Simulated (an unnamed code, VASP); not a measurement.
Ba: VASP beside the unnamed code

The input INCAR:

```
SYSTEM = Ba
ALGO = Normal ; EDIFF = 1E-7
ENCUT = 520 ; GGA = PE
ISIF = 2 ; ISMEAR = -1
LASPH = .TRUE. ; LCHARG = .FALSE.
LREAL = .FALSE. ; LWAVE = .FALSE.
NBANDS = 17 ; NELM = 100
PREC = Accurate ; SIGMA = 0.08
```

KPOINTS

```
k-points
0
G
  10 10 10
  0 0 0
```

Contents of POSCAR:

```
Ba
1.0
   -3.7169751248      3.7169751248      2.0126282348
    3.7169751248     -3.7169751248      2.0126282348
    3.7169751248      3.7169751248     -2.0126282348
Ba
2
Direct
   -0.3750000000     -0.1250000000     -0.2500000000
    0.3750000000      0.1250000000      0.2500000000
```

Input for the unnamed code:

```yaml
crystal:
  lattice:
    - [-3.7169751248, 3.7169751248, 2.0126282348]
    - [3.7169751248, -3.7169751248, 2.0126282348]
    - [3.7169751248, 3.7169751248, -2.0126282348]
  atoms:
    - { symbol: Ba, position: [-0.375, -0.125, -0.25] }
    - { symbol: Ba, position: [0.375, 0.125, 0.25] }
kpoints:
  mp_grid: { grid: [10, 10, 10] }
scf:
  occupations: { method: fermi_dirac, width: 0.08 }
hamiltonian:
  xc: pbe
  pseudopotentials: { kind: paw }
output:
  forces: true
  stress: true
  eigenvalues: true
  populations: true
```

Change from the starting cell: volume scaled by 0.92, PAW files.

Alike in both runs: task single point; functional PBE; k mesh 10 × 10 × 10; occupations fermi-dirac, width 0.08 eV; no spin polarisation.

```csv
,VASP,unnamed code
version,VASP 6.6.1,unnamed code
potentials or method,"VASP PAW PBE potentials, release 64 (Ba_sv)","PAW with the unnamed code's default frozen-core files, scalar-relativistic"
plane-wave cutoff (eV),520,420
valence electrons in the cell,20,20
```

|  | VASP | unnamed code | unnamed code less VASP |
| --- | --- | --- | --- |
| pressure (GPa) | 0.9 | 0.7 | -0.14 |

The functional is the same, so the differences come from potentials, cutoffs and numerics.

Spin-orbit coupling is off throughout.

Cost of the runs:

|  | VASP | unnamed code |
| --- | --- | --- |
| wall time | not given | 11 s |
| run on | 1 core | 1 thread |
| processor | Intel Xeon Platinum 8375C (Ice Lake) | Arm Neoverse V1 |
| launch command | `mpirun -np 1 vasp_std > vasp.out` | `dft run input.yaml --threads 1 --pin off --max-ram 2048MiB --backend cpu --events-out ev --progress --plain --runs-dir out` |

Each time is that of a single run on a shared host, so it is rough. A time includes anything else that the run computed. The unnamed code was a development build.
